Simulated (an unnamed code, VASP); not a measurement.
LaAsN4 in VASP and in the unnamed code

```
N As La
1.0
    -3.62931    3.62931    3.23650
     3.62931   -3.62931    3.23650
     3.62931    3.62931   -3.23650
N As La
8 2 2
Direct
  0.51450 0.32779 0.18671
  0.07779 0.39108 0.31329
  0.14108 0.32779 0.81329
  0.07779 0.76450 0.68671
  0.23550 0.92221 0.31329
  0.67221 0.48550 0.81329
  0.60892 0.92221 0.68671
  0.67221 0.85892 0.18671
  0.50000 0.50000 0.00000
  0.25000 0.75000 0.50000
  0.00000 0.00000 0.00000
  0.75000 0.25000 0.50000
```

Alike in both runs: functional PBE; k mesh 5 × 5 × 5; no spin polarisation.

The unnamed code relaxed the structure, and its values are those at the end. VASP's run is a single point on that final structure, the one shown.

```csv
,VASP,unnamed code
version,VASP 6.6.1,unnamed code
potentials or method,"VASP PAW PBE potentials, release 64 (N, As_d, La)",PAW plane waves
plane-wave cutoff (eV),700,420
occupations,"fermi-dirac, width 0.1 eV",fermi-dirac
valence electrons in the cell,92,92
```

VASP gave:

```
pressure (GPa)                     : 17.0
rms of the force components (eV/Å) : 0.045
```

Estimate the unnamed code's values.

pressure (GPa): 17.7; rms of the force components (eV/Å): 0.005.

The unnamed code's warnings: stress scf threshold loose.

Neither program's run includes spin-orbit coupling.

How long it took:

- unnamed code: 85 s of wall time on 2 threads of an Arm Neoverse V1, started by `dft run input.yaml --threads 2 --pin off --max-ram 3584MiB --backend cpu --events-out ev --progress --plain --runs-dir out`.

Each time is that of a single run on a host shared with other jobs, which can slow it. The unnamed code's time covers its whole relaxation, of 4 steps. The unnamed code was a development build. These times show the scale of the cost.
